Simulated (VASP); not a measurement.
# Al2Au (Fm-3m) in VASP: single point with PBE

Aim: the single point of Al2Au with PBE.

Everything below comes from runs of VASP 6.6.1. Logs are shortened: lines on timing, memory, paths and dates and some standing lists are left out, and cuts for length are marked.

### Step 1. The cell of the first run

Symmetry: Fm-3m, No. 225, cubic system. Conventional cell: a = 6.061 Å, b = 6.061 Å, c = 6.061 Å, α = 90.00°, β = 90.00°, γ = 90.00°. Al (site symmetry -43m) has 4 Au at 2.62 Å and 6 Al at 3.03 Å within 3.5 Å. Au (site symmetry m-3m) has 8 Al at 2.62 Å within 3.5 Å.

### Step 2. Single point, PBE

POSCAR reads:

```
Al2Au
1.0
    0.0000000000      3.0303901613      3.0303901613
    3.0303901613      0.0000000000      3.0303901613
    3.0303901613      3.0303901613      0.0000000000
Al Au
2 1
Direct
    0.2500000000      0.2500000000      0.2500000000
    0.7500000000      0.7500000000      0.7500000000
    0.0000000000      0.0000000000      0.0000000000
```

INCAR.step1 reads:

```
PREC = Accurate
ENCUT = 400
EDIFF = 1E-6
ISMEAR = 0
SIGMA = 0.1
LREAL = False
LASPH = True
NELM = 120
ALGO = Normal
ISIF = 2
LWAVE = False
LCHARG = True
LMAXMIX = 4
GGA = PE
NBANDS = 16
GGA_COMPAT = False
NEDOS = 2001
LORBIT = 11
```

KPOINTS.step1 reads:

```
regular mesh
0
Gamma
  12 12 12
```

INCAR.step2 reads:

```
PREC = Accurate
ENCUT = 400
EDIFF = 1E-6
ISMEAR = -5
SIGMA = 0.1
LREAL = False
LASPH = True
NELM = 120
ALGO = Normal
ISIF = 2
LWAVE = False
LCHARG = False
LMAXMIX = 4
GGA = PE
LORBIT = 11
NEDOS = 1001
ICHARG = 11
GGA_COMPAT = False
```

KPOINTS.step2 reads:

```
regular mesh
0
Gamma
  18 18 18
```

Potentials or basis: VASP PAW PBE potentials, release 64 (Al, Au).

The run is started by

```bash
> cat potpaw_PBE.64/Al/POTCAR potpaw_PBE.64/Au/POTCAR > POTCAR
> cp INCAR.step1 INCAR
> cp KPOINTS.step1 KPOINTS
> mpirun -np 1 vasp_std > vasp.out
> cp INCAR.step2 INCAR
> cp KPOINTS.step2 KPOINTS
> mpirun -np 1 vasp_std > vasp.out
```

OUTCAR:

```text
PREC = Accurate
   ENCUT = 400
   EDIFF = 1E-6
   ISMEAR = -5
   LREAL = False
   LASPH = True
   NELM = 120
   ISIF = 2
   GGA = PE
   LORBIT = 11
   ICHARG = 11

 ion  position               nearest neighbor table
   1  0.250  0.250  0.250-   3 2.62   3 2.62   3 2.62   3 2.62   2 3.03   2 3.03   2 3.03   2 3.03
                             2 3.03   2 3.03
   2  0.750  0.750  0.750-   3 2.62   3 2.62   3 2.62   3 2.62   1 3.03   1 3.03   1 3.03   1 3.03
                             1 3.03   1 3.03
   3  0.000  0.000  0.000-   2 2.62   2 2.62   2 2.62   1 2.62   2 2.62   1 2.62   1 2.62   1 2.62

  LATTYP: Found a face centered cubic cell.
 ALAT       =     6.0607803226

  Lattice vectors:

 A1 = (   0.0000000000,   3.0303901613,   3.0303901613)
 A2 = (   3.0303901613,   0.0000000000,   3.0303901613)
 A3 = (   3.0303901613,   3.0303901613,   0.0000000000)

Analysis of symmetry for initial positions (statically):
=====================================================================
 Subroutine PRICEL returns:
 Original cell was already a primitive cell.

 Routine SETGRP: Setting up the symmetry group for a
 face centered cubic supercell.

 Subroutine GETGRP returns: Found 48 space group operations
 (whereof 48 operations were pure point group operations)
 out of a pool of 48 trial point group operations.

The static configuration has the point symmetry O_h .

Analysis of symmetry for dynamics (positions and initial velocities):
=====================================================================
 Subroutine PRICEL returns:
 Original cell was already a primitive cell.

 Routine SETGRP: Setting up the symmetry group for a
 face centered cubic supercell.

 Subroutine GETGRP returns: Found 48 space group operations
 (whereof 48 operations were pure point group operations)
 out of a pool of 48 trial point group operations.

The dynamic configuration has the point symmetry O_h .

 Subroutine INISYM returns: Found 48 space group operations
 (whereof 48 operations are pure point group operations),
 and found     1 'primitive' translations

----------------------------------------------------------------------------------------

                                     Primitive cell

  volume of cell :      55.6577

  direct lattice vectors                    reciprocal lattice vectors
[... 106 lines left out ...]
   ISMEAR =    -5;   SIGMA  =   0.10  broadening in eV -4-tet -1-fermi 0-gaus
   EFERMI_NEDOS =   21; number of points for ismear=-14 and -15
   IALGO  =     38    algorithm
   IMIX   =      4    mixing-type and parameters
     AMIX     =   0.40;   BMIX     =  1.00
     AMIX_MAG =   1.60;   BMIX_MAG =  1.00
  volume/ion in A,a.u.               =      18.55       125.20
  Fermi-wavevector in a.u.,A,eV,Ry     =   1.102510  2.083442 16.538271  1.215529
  Thomas-Fermi vector in A             =   2.238954
   LORBIT       =     11    0 simple, 1 ext, 2 COOP (PROOUT), +10 PAW based schemes
   GGA     = PE    functional components
   LHFCALC =     F    Hartree Fock is set to
   AEXX    =    0.0000 exact exchange contribution
   IVDW    =     0    specifies the selected vdW correction
   LEPSILON=     F    determine dielectric tensor
   LRPA    =     F    only Hartree local field effects (RPA)
 non-spin polarized calculation
 Fermi weights with tetrahedron method with Bloechl corrections
  energy-cutoff  :      400.00
  volume of cell :       55.66
 maximum number of plane-waves:      1026

 number of electron      17.0000004 magnetization

 Free energy of the ion-electron system (eV)
  ---------------------------------------------------
  ext. energy  EPLUGINS =         0.00000000
  ---------------------------------------------------
  free energy    TOTEN  =       -12.02228281 eV

  energy without entropy =      -12.02228281  energy(sigma->0) =      -12.02228281

 E-fermi :   7.4599     XC(G=0): -10.3952

 val. band max:        7.4854768951   @ k =  -0.3889   0.1667   0.0000
 cond. band min:       7.4110929780   @ k =   0.2222   0.2222   0.0000
 fundamental gap:     -0.0743839171
 Fermi energy:         7.4599399242

 k-point     1 :       0.0000    0.0000    0.0000
  band No.  band energies     occupation
      1      -2.8814      2.00000
      2       1.0170      2.00000
      3       1.0170      2.00000
      4       1.0170      2.00000
      5       1.9421      2.00000
      6       1.9421      2.00000
      7       9.4776      0.00000
      8      10.4021      0.00000
      9      10.4021      0.00000
     10      10.4021      0.00000
     11      11.2268      0.00000
     12      11.2268      0.00000
[... 331 lines left out ...]
 k-point    24 :      -0.2222    0.0556    0.0000
  band No.  band energies     occupation
      1      -2.1298      2.00000
      2       0.8161      2.00000
      3       1.1703      2.00000
      4       1.1735      2.00000
      5       1.8963      2.00000
      6       1.9751      2.00000
      7       5.6510      2.00000
      8       8.1042     -0.13783
      9       9.1864      0.00000
     10      10.3040      0.00000
     11      11.4659      0.00000
     12      11.4892      0.00000

 [... further k-points ...]

------------------------ aborting loop because EDIFF is reached ----------------------------------------

  FORCE on cell =-STRESS in cart. coord.  units (eV):
  Direction    XX          YY          ZZ          XY          YZ          ZX
  --------------------------------------------------------------------------------------
  -------------------------------------------------------------------------------------
  Total       -0.0884525     -0.0884525     -0.0884525      0.0000000     -0.0000000      0.0000000
  in kB       -2.5462153     -2.5462153     -2.5462153      0.0000000     -0.0000000      0.0000000
  external PRESSURE =      -2.5462153 kB  Pullay stress =       0.0000000 kB

 VOLUME and BASIS-vectors are now :
 -----------------------------------------------------------------------------
  energy-cutoff  :      400.00
  volume of cell :       55.66
      direct lattice vectors                 reciprocal lattice vectors
     0.000000000  3.030390161  3.030390161    -0.164995256  0.164995256  0.164995256
     3.030390161  0.000000000  3.030390161     0.164995256 -0.164995256  0.164995256
     3.030390161  3.030390161  0.000000000     0.164995256  0.164995256 -0.164995256

 POSITION                                       TOTAL-FORCE (eV/Angst)
 -----------------------------------------------------------------------------------
      1.51520      1.51520      1.51520         0.000000      0.000000      0.000000
      4.54559      4.54559      4.54559         0.000000     -0.000000     -0.000000
      0.00000      0.00000      0.00000        -0.000000     -0.000000     -0.000000
 -----------------------------------------------------------------------------------
    total drift:                               -0.000000     -0.000000      0.000000

  FREE ENERGIE OF THE ION-ELECTRON SYSTEM (eV)
  ---------------------------------------------------
  free  energy   TOTEN  =       -12.0222828085 eV

  energy  without entropy=      -12.0222828085  energy(sigma->0) =      -12.02228281

 total charge

# of ion       s       p       d       tot
------------------------------------------
    1        0.395   0.346   0.000   0.741
    2        0.395   0.346   0.000   0.741
    3        0.744   0.666   8.543   9.953
--------------------------------------------------
tot          1.535   1.357   8.543  11.435
```

OUTCAR.step1:

```text
PREC = Accurate
   ENCUT = 400
   EDIFF = 1E-6
   ISMEAR = 0
   LREAL = False
   LASPH = True
   NELM = 120
[... 686 lines left out ...]
    total drift:                               -0.000000     -0.000000      0.000000

  FREE ENERGIE OF THE ION-ELECTRON SYSTEM (eV)
  ---------------------------------------------------
  free  energy   TOTEN  =       -12.0240137990 eV

  energy  without entropy=      -12.0193570572  energy(sigma->0) =      -12.02168543

 total charge

# of ion       s       p       d       tot
------------------------------------------
    1        0.396   0.346   0.000   0.741
    2        0.396   0.346   0.000   0.741
    3        0.744   0.665   8.543   9.953
--------------------------------------------------
tot          1.536   1.356   8.543  11.436
```

It took 70 s on 1 thread of Intel Xeon 8481C, shared host; peak memory 0.22 GiB.

What came out:

| Item | Value |
| --- | --- |
| Valence electrons inside the program's atomic spheres | Al 0.74; Au 9.95 |

Caveat: spin-orbit coupling is left out, which moves the levels of the heavy elements.
